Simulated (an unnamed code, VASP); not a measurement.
**Sr2V: VASP beside the unnamed code**

```xyz
3
Lattice="5.9229 0.0000 0.0000 -2.9615 5.1294 0.0000 0.0000 0.0000 3.4749" Properties=species:S:1:pos:R:3 pbc="T T T"
Sr    0.0000    3.4196    1.7374
Sr    2.9615    1.7098    1.7374
V     0.0000    0.0000    0.0000
```

Change from the starting cell: species swapped into the TiB2 type (P6/mmm, No. 191).

Alike in both runs: functional PBE; k mesh 6 × 6 × 4; occupations gaussian, width 0.1 eV; collinear spin.

The unnamed code relaxed the structure, and its values are those at the end. VASP's run is a single point on that final structure, the one shown.

|  | VASP | unnamed code |
| --- | --- | --- |
| version | VASP 6.6.1 | unnamed code |
| potentials or method | VASP PAW PBE potentials, release 64 (Sr_sv, V_sv) | scalar-relativistic, plane waves, PAW |
| plane-wave cutoff (eV) | 520 | 420 |
| valence electrons in the cell | 33 | 33 |

```tsv
	VASP	unnamed code	unnamed code less VASP
gap on the k mesh at the Fermi level (eV)	none	none	-
pressure (GPa)	0.3	0.3	-0.06
net moment per atom (μB)	1.33	1.33	-0.001
size of the moment on the site where the two differ most (μB)	2.87	3.26	+0.391
```

Site moments also hang on the region over which each program counts them. A gap of «none» marks a metal or a gap that the smearing closes.

The k mesh is coarse, so the values compare programs but aren't converged.

Time and hardware:

- unnamed code: 58 s of wall time on 1 thread of an Arm Neoverse V2, started by `dft run input.yaml --threads 1 --pin off --max-ram 2560MiB --backend cpu --events-out ev --progress --plain --runs-dir out`.

Each time is that of a single run on a host shared with other jobs, which can slow it. The unnamed code's time covers its whole relaxation, of 14 steps. The unnamed code was a development build.
